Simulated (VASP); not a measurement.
HfTeS, 3 atoms in the cell. The structure is trigonal, space group P3m1 (No. 156). The conventional cell has a = 3.486 Å, b = 3.486 Å, c = 5.810 Å, α = 90.00°, β = 90.00°, γ = 120.00°. Hf (site symmetry 3m) has 3 S at 2.46 Å and 3 Te at 2.79 Å within 3.2 Å. Te (site symmetry 3m) has 3 Hf at 2.79 Å and 3 S at 3.18 Å and 6 Te at 3.49 Å within 3.7 Å. S (site symmetry 3m) has 3 Hf at 2.46 Å and 3 Te at 3.18 Å within 3.2 Å. 

```yaml
Program: VASP 6.6.1
Task: single point
Functional: LDA
Potentials_or_basis: VASP PAW LDA potentials, release 64 (Hf_pv, Te, S)
Cutoff: 500 eV
k_mesh: 6 × 6 × 4
Occupations: fermi-dirac, width 0.05 eV
Spin: no spin polarisation
Dipole_correction: no
Further_INCAR_settings: ALGO = Normal; EDIFF = 1e-06; NBANDS = 18
```

Potentials or basis: VASP PAW LDA potentials, release 64 (Hf_pv, Te, S).

Run with:

```sh
$ cat potpaw_LDA.64/Hf_pv/POTCAR potpaw_LDA.64/Te/POTCAR potpaw_LDA.64/S/POTCAR > POTCAR
$ mpirun -np 1 vasp_std > vasp.out
```

Hardware: 1 thread of AMD EPYC 7R13, on a shared host.

Estimate the wall time of this run.

It took 38 s on 1 thread of AMD EPYC 7R13, with other jobs on the host, peak memory 0.14 GiB. Counts: scf iterations 13, k points 24.
